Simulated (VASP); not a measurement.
# KCl (Fm-3m) in VASP: G0W0 quasiparticle levels with PBE

Aim: the G0W0 quasiparticle levels of KCl with PBE.

Program: VASP 6.6.1. These are calculated values, not measurements. Logs are shortened: lines on timing, memory, paths and dates and some standing lists are left out, and cuts for length are marked.

**1. The cell of the first run**

It takes space group Fm-3m (No. 225, cubic). The conventional cell has a = 6.290 Å, b = 6.290 Å, c = 6.290 Å, α = 90.00°, β = 90.00°, γ = 90.00°. Within 4.1 Å of K (site symmetry m-3m) lie 6 Cl at 3.14 Å. Within 4.1 Å of Cl (site symmetry m-3m) lie 6 K at 3.14 Å.

**2. G0W0 quasiparticle levels, PBE**

POSCAR

```
KCl
1.0
    0.0000000000      3.1448483221      3.1448483221
    3.1448483221      0.0000000000      3.1448483221
    3.1448483221      3.1448483221      0.0000000000
K Cl
1 1
Direct
    0.0000000000      0.0000000000      0.0000000000
    0.5000000000      0.5000000000      0.5000000000
```

INCAR.step1

```
SYSTEM = KCl
ALGO = Normal
EDIFF = 1E-8
ENCUT = 500
GGA = PE
ISMEAR = 0
LASPH = .TRUE.
LCHARG = .FALSE.
LREAL = .FALSE.
LWAVE = .TRUE.
NELM = 80
PREC = Accurate
SIGMA = 0.01
```

INCAR.step2

```
SYSTEM = KCl
ALGO = Exact
EDIFF = 1E-8
ENCUT = 500
GGA = PE
ISMEAR = 0
ISTART = 1
LASPH = .TRUE.
LCHARG = .FALSE.
LOPTICS = .TRUE.
LREAL = .FALSE.
LWAVE = .TRUE.
NBANDS = 267
NELM = 1
PREC = Accurate
SIGMA = 0.01
```

INCAR.step3

```
SYSTEM = KCl
ALGO = EVGW0
EDIFF = 1E-8
ENCUT = 500
ENCUTGW = 150.0
GGA = PE
ISMEAR = 0
ISTART = 1
LASPH = .TRUE.
LCHARG = .FALSE.
LREAL = .FALSE.
LWAVE = .FALSE.
NBANDS = 267
NBANDSGW = 16
NELMGW = 1
NOMEGA = 48
PREC = Accurate
PRECFOCK = Fast
SIGMA = 0.01
```

KPOINTS

```
k-points
0
G
  4 4 4
  0 0 0
```

Potentials or basis: VASP PAW PBE potentials, release 64 (K_sv_GW, Cl_GW).

The run is started by

```bash
> cat potpaw_PBE.64/K_sv_GW/POTCAR potpaw_PBE.64/Cl_GW/POTCAR > POTCAR
> cp INCAR.step1 INCAR
> mpirun -np 1 vasp_std > vasp.out
> cp INCAR.step2 INCAR
> mpirun -np 1 vasp_std > vasp.out
> cp INCAR.step3 INCAR
> mpirun -np 1 vasp_std > vasp.out
```

OUTCAR:

```text
SYSTEM = KCl
   EDIFF = 1E-8
   ENCUT = 500
   ENCUTGW = 150.0
   GGA = PE
   ISMEAR = 0
   ISTART = 1
   LASPH = .TRUE.
   LREAL = .FALSE.
   NELMGW = 1
   PREC = Accurate
   PRECFOCK = Fast

 ion  position               nearest neighbor table
   1  0.000  0.000  0.000-
   2  0.500  0.500  0.500-

  LATTYP: Found a face centered cubic cell.
 ALAT       =     6.2896966442

  Lattice vectors:

 A1 = (   0.0000000000,   3.1448483221,   3.1448483221)
 A2 = (   3.1448483221,   0.0000000000,   3.1448483221)
 A3 = (   3.1448483221,   3.1448483221,   0.0000000000)

Analysis of symmetry for initial positions (statically):
=====================================================================
 Subroutine PRICEL returns:
 Original cell was already a primitive cell.

 Routine SETGRP: Setting up the symmetry group for a
 face centered cubic supercell.

 Subroutine GETGRP returns: Found 48 space group operations
 (whereof 48 operations were pure point group operations)
 out of a pool of 48 trial point group operations.

The static configuration has the point symmetry O_h .

Analysis of symmetry for dynamics (positions and initial velocities):
=====================================================================
 Subroutine PRICEL returns:
 Original cell was already a primitive cell.

 Routine SETGRP: Setting up the symmetry group for a
 face centered cubic supercell.

 Subroutine GETGRP returns: Found 48 space group operations
 (whereof 48 operations were pure point group operations)
 out of a pool of 48 trial point group operations.

The dynamic configuration has the point symmetry O_h .

 Subroutine INISYM returns: Found 48 space group operations
 (whereof 48 operations are pure point group operations),
 and found     1 'primitive' translations

----------------------------------------------------------------------------------------

                                     Primitive cell

  volume of cell :      62.2055

  direct lattice vectors                    reciprocal lattice vectors
     0.000000000  3.144848322  3.144848322    -0.158990180  0.158990180  0.158990180
     3.144848322  0.000000000  3.144848322     0.158990180 -0.158990180  0.158990180
     3.144848322  3.144848322  0.000000000     0.158990180  0.158990180 -0.158990180

  length of vectors
     4.447487149  4.447487149  4.447487149     0.275379069  0.275379069  0.275379069

  position of ions in fractional coordinates (direct lattice)
     0.000000000  0.000000000  0.000000000
     0.500000000  0.500000000  0.500000000

  ion indices of the primitive-cell ions
   primitive index   ion index
                 1           1
                 2           2

----------------------------------------------------------------------------------------

 KPOINTS: k-points

Automatic generation of k-mesh.
 Grid dimensions read from file:
 generate k-points for:    4    4    4

 Generating k-lattice:

  Cartesian coordinates                     Fractional coordinates (reciprocal lattice)
    -0.039747545  0.039747545  0.039747545     0.250000000  0.000000000  0.000000000
     0.039747545 -0.039747545  0.039747545     0.000000000  0.250000000  0.000000000
     0.039747545  0.039747545 -0.039747545     0.000000000  0.000000000  0.250000000

  Length of vectors
     0.068844767  0.068844767  0.068844767

  Shift w.r.t. Gamma in fractional coordinates (k-lattice)
     0.000000000  0.000000000  0.000000000

 Subroutine IBZKPT returns following result:
 ===========================================

 Found      8 irreducible k-points:

 Following reciprocal coordinates:
            Coordinates               Weight
  0.000000  0.000000  0.000000      1.000000
  0.250000  0.000000  0.000000      8.000000
  0.500000  0.000000  0.000000      4.000000
  0.250000  0.250000  0.000000      6.000000
  0.500000  0.250000  0.000000     24.000000
 -0.250000  0.250000  0.000000     12.000000
  0.500000  0.500000  0.000000      3.000000
 -0.250000  0.500000  0.250000      6.000000
   k-points           NKPTS =      8   k-points in BZ     NKDIM =     64   number of bands    NBANDS=    267
   number of dos      NEDOS =    301   number of ions     NIONS =      2
   total plane-waves  NPLWV =  32768
   dimension x,y,z NGX =    32 NGY =   32 NGZ =   32
   dimension x,y,z NGXF=    64 NGYF=   64 NGZF=   64
   ions per type =               1   1
   NGX,Y,Z   is equivalent  to a cutoff of  11.96, 11.96, 11.96 a.u.
   NGXF,Y,Z  is equivalent  to a cutoff of  23.92, 23.92, 23.92 a.u.
 SYSTEM =  KCl
   PREC   = accura    normal or accurate (medium, high low for compatibility)
   ISTART =      1    job   : 0-new  1-cont  2-samecut
   ICHARG =      0    charge: 1-file 2-atom 10-const
   ISPIN  =      1    spin polarized calculation?
   LNONCOLLINEAR =      F non collinear calculations
   LSORBIT =      F    spin-orbit coupling
   LASPH  =      T    aspherical Exc in radial PAW
   ENCUT  =  500.0 eV  36.75 Ry    6.06 a.u.   8.11  8.11  8.11*2*pi/ulx,y,z
   NELM   =     60;   NELMIN=  2; NELMDL=  0     # of ELM steps
   EDIFF  = 0.1E-07   stopping-criterion for ELM
   LREAL  =      F    real-space projection
   EDIFFG = 0.1E-06   stopping-criterion for IOM
   NSW    =      0    number of steps for IOM
   IBRION =     -1    ionic relax: 0-MD 1-quasi-New 2-CG
   NFREE  =      0    steps in history (QN), initial steepest desc. (CG)
   ISIF   =      0    stress and relaxation
   ISYM   =      3    0-nonsym 1-usesym 2-fastsym
   POTIM  = 0.5000    time-step for ionic-motion
   TEBEG  =    0.0;   TEEND  =   0.0 temperature during run
   PSTRESS=    0.0 pullay stress
   NELECT =      16.0000    total number of electrons
   NUPDOWN=      -1.0000    fix difference up-down
   EMIN   =  10.00;   EMAX   =-10.00  energy-range for DOS
   EFERMI =   0.00;   METHOD = LEGACY
   ISMEAR =     0;   SIGMA  =   0.01  broadening in eV -4-tet -1-fermi 0-gaus
   EFERMI_NEDOS =   21; number of points for ismear=-14 and -15
   IALGO  =     38    algorithm
   IMIX   =      4    mixing-type and parameters
     AMIX     =   0.40;   BMIX     =  1.00
     AMIX_MAG =   1.60;   BMIX_MAG =  1.00
  volume/ion in A,a.u.               =      31.10       209.89
  Fermi-wavevector in a.u.,A,eV,Ry     =   1.041130  1.967451 14.748069  1.083952
  Thomas-Fermi vector in A             =   2.175737
   LORBIT       =      0    0 simple, 1 ext, 2 COOP (PROOUT), +10 PAW based schemes
   GGA     = PE    functional components
   LHFCALC =     T    Hartree Fock is set to
   PRECFOCK=fast      Normal, Fast or Accurate (Low or Medium for compatibility)
   ENCUT4O =  -1.0   cutoff for four orbital integrals eV
   NKREDX  =     1    reduce k-point grid by
   NKREDY  =     1    reduce k-point grid by
   NKREDZ  =     1    reduce k-point grid by
   AEXX    =    1.0000 exact exchange contribution
   HFSCREEN=    0.0000 screening length (either q_TF or 0.3 A-1)
   HFSCREENC=   0.0000 screening length for correlation (either q_TF or 0.3 A-1)
   ENCUTFOCK=  -1.0 apply spherical cutoff to Coloumb kernel
   IVDW    =     0    specifies the selected vdW correction
   LEPSILON=     F    determine dielectric tensor
   LRPA    =     F    only Hartree local field effects (RPA)
   LRPAFORCE           =     F    calculate RPA forces
   ENCUTGW             = 150.0    cutoff for response function in eV
   ENCUTGWSOFT         = 120.0    soft cutoff for Coulomb kernel in GW response function in eV
   ENCUTLF             =  -1.0    cutoff for local field effects
   NELMGW              =     1    number of iterations in solving QP/BSE equation
   NELMHF              =     1    number of iterations in the inner HF iteration
   NKREDLFX            =     1    NKREDLFY  =   1   NKREDLFZ  =   1
 non-spin polarized calculation
 Gauss-broadening in eV      SIGMA  =   0.01
  energy-cutoff  :      500.00
  volume of cell :       62.21
 maximum number of plane-waves:      1604
  NGX = 18; NGY = 18; NGZ = 18
   NGX = 17   NGY = 17   NGZ = 17
 maximum number of plane-waves:       268
 NGX is ok and might be reduce to    18

 QP shifts <psi_nk| G(iteration)W_0 |psi_nk>: iteration 1
 for sc-GW calculations column KS-energies equals QP-energies in previous step
 and V_xc(KS)=  KS-energies - (<T + V_ion + V_H > + <T+V_H+V_ion>^1  + <V_x>^1)

 k-point   1 :       0.0000    0.0000    0.0000
  band No.  KS-energies  QP-energies   sigma(KS)   V_xc(KS)     V^pw_x(r,r')   Z            occupation Imag(sigma)

      1     -27.8198     -29.8031     -21.6512     -18.5123     -30.7364       0.6318       2.0000       0.7289
      2     -12.7530     -14.4335     -17.4711     -15.1911     -24.3594       0.7371       2.0000       1.3283
      3     -11.2805     -14.5489     -21.8493     -17.8350     -24.6921       0.8142       2.0000       0.1227
      4     -11.2805     -14.5489     -21.8493     -17.8350     -24.6921       0.8142       2.0000       0.1227
      5     -11.2805     -14.5489     -21.8493     -17.8350     -24.6921       0.8142       2.0000       0.1227
      6      -0.6321      -2.7346     -16.8380     -14.1932     -18.6387       0.7949       2.0000       0.0999
[... 8 lines left out ...]
     15      12.3438      12.5506      -4.0366      -4.2869      -0.6811       0.8258       0.0000      -0.2241
     16      15.3706      18.4398     -10.1221     -13.8477      -6.0417       0.8238       0.0000      -0.2153

 k-point   2 :       0.2500    0.0000    0.0000
  band No.  KS-energies  QP-energies   sigma(KS)   V_xc(KS)     V^pw_x(r,r')   Z            occupation Imag(sigma)

      1     -27.8145     -29.7969     -21.6567     -18.5217     -30.7442       0.6324       2.0000       0.7241
      2     -12.8521     -14.6709     -17.7178     -15.2561     -24.2996       0.7389       2.0000       1.2328
      3     -11.2852     -14.5513     -21.8383     -17.8256     -24.6785       0.8140       2.0000       0.1206
      4     -11.2852     -14.5513     -21.8383     -17.8256     -24.6785       0.8140       2.0000       0.1206
      5     -11.1546     -14.2315     -21.6148     -17.7980     -24.7510       0.8061       2.0000       0.1984
      6      -1.2194      -3.4071     -15.8865     -13.1321     -17.6941       0.7942       2.0000       0.1053
[... 8 lines left out ...]
     15      12.8649      15.0653      -8.2359     -10.8998      -4.5445       0.8260       0.0000      -0.1608
     16      13.6460      15.9751      -8.8099     -11.6564      -5.0034       0.8182       0.0000      -0.1680

 k-point   3 :       0.5000    0.0000    0.0000
  band No.  KS-energies  QP-energies   sigma(KS)   V_xc(KS)     V^pw_x(r,r')   Z            occupation Imag(sigma)

      1     -27.8091     -29.7935     -21.6622     -18.5312     -30.7521       0.6338       2.0000       0.7194
      2     -12.9387     -14.8514     -17.8845     -15.2914     -24.2485       0.7376       2.0000       1.1641
      3     -11.2898     -14.5523     -21.8275     -17.8165     -24.6651       0.8134       2.0000       0.1183
      4     -11.2898     -14.5523     -21.8275     -17.8165     -24.6651       0.8134       2.0000       0.1183
      5     -11.0402     -13.9743     -21.4620     -17.7934     -24.8030       0.7998       2.0000       0.2480
      6      -1.6870      -3.9617     -15.3643     -12.4994     -17.2329       0.7940       2.0000       0.1133
[... 74 lines left out ...]
      1     -27.8060     -29.7997     -21.6668     -18.5366     -30.7565       0.6369       2.0000       0.7226
      2     -12.6535     -14.3269     -17.5874     -15.3397     -24.4611       0.7445       2.0000       1.3118
      3     -11.4233     -14.6900     -21.5594     -17.5165     -24.4210       0.8080       2.0000       0.1410
      4     -11.3365     -14.5973     -21.7424     -17.7167     -24.5927       0.8100       2.0000       0.1295
      5     -11.3365     -14.5973     -21.7424     -17.7167     -24.5927       0.8100       2.0000       0.1295
      6      -1.2907      -3.5212     -16.1179     -13.3091     -17.9851       0.7941       2.0000       0.1071
[... 8 lines left out ...]
     15      10.9853      13.8765      -9.1560     -12.6199      -5.6068       0.8347       0.0000      -0.1197
     16      13.2993      14.2354      -6.9483      -8.1014      -3.1007       0.8119       0.0000      -0.2472

 k-point   8 :      -0.2500    0.5000    0.2500
  band No.  KS-energies  QP-energies   sigma(KS)   V_xc(KS)     V^pw_x(r,r')   Z            occupation Imag(sigma)

      1     -27.8059     -29.8011     -21.6666     -18.5368     -30.7567       0.6375       2.0000       0.7210
      2     -12.7493     -14.5368     -17.7497     -15.3536     -24.3903       0.7460       2.0000       1.2438
      3     -11.3798     -14.6406     -21.6503     -17.6165     -24.5060       0.8084       2.0000       0.1351
      4     -11.3798     -14.6406     -21.6503     -17.6165     -24.5060       0.8084       2.0000       0.1351
      5     -11.1915     -14.3036     -21.6677     -17.8064     -24.7347       0.8060       2.0000       0.1780
      6      -1.1196      -3.2898     -16.2013     -13.4569     -18.0411       0.7908       2.0000       0.1059
[... 8 lines left out ...]
     15      11.3432      12.9295      -7.8298      -9.7275      -4.3528       0.8359       0.0000      -0.1211
     16      12.0930      13.9684      -8.0884     -10.3813      -4.4002       0.8179       0.0000      -0.1697
```

Wall time 4.1 min (1 thread of Intel Xeon 6975P-C (Granite Rapids), shared host); peak memory 0.73 GiB.

Results:

| Item | Value |
| --- | --- |
| Quasiparticle gap | 8.00 eV |
| Least direct quasiparticle gap | 8.00 eV |
| Band gap of the starting levels on the mesh | 5.19 eV |
| Least direct gap of the starting levels on the mesh | 5.19 eV |

Caveat: the k points lie up to 0.43 Å⁻¹ apart; bands, screening cutoff and mesh are small and nothing is extrapolated, so the quasiparticle values aren't converged.
